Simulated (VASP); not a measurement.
GaP: vibrations by perturbation theory with PBE

The system is GaP.

```
Ga P
1.0
     0.00000    2.75306    2.75306
     2.75306    0.00000    2.75306
     2.75306    2.75306    0.00000
Ga P
1 1
Direct
  0.00000 0.00000 0.00000
  0.25000 0.25000 0.25000
```

* Program: VASP 6.6.1
* Task: vibrations by perturbation theory
* Functional: PBE
* Potentials or basis: VASP PAW PBE potentials, release 64 (Ga_d, P)
* Cutoff: 500 eV
* k mesh: 12 × 12 × 12
* Occupations: gaussian, width 0.01 eV
* Spin: no spin polarisation
* Dipole correction: no
* Further INCAR settings: ALGO = Normal; EDIFF = 1e-08; NBANDS = 16; IBRION = 8; NSW = 1

The electronic dielectric tensor (diagonal) is 10.75 and the born charges (mean of the diagonal) is Ga +2.22; P -2.22 e. The highest phonon frequency at Γ, LO-TO splitting left out is 344 cm⁻¹.

Phonon frequencies in cm⁻¹ (negative: imaginary):
| q point | frequencies |
| --- | --- |
| (0.000, 0.000, 0.000) | 0 0 0 344 344 344 |

Electronic dielectric tensor:
```
10.75  0.00  0.00
 0.00 10.75  0.00
 0.00  0.00 10.75
```

Born effective charge tensors (e):
atom 1, Ga
```
2.22 0.00 0.00
0.00 2.22 0.00
0.00 0.00 2.22
```
atom 2, P
```
-2.22  0.00  0.00
 0.00 -2.22  0.00
 0.00  0.00 -2.22
```

It took 16 min on 1 thread of Intel Xeon 8259CL, with other jobs on the host, peak memory 0.5 GiB.
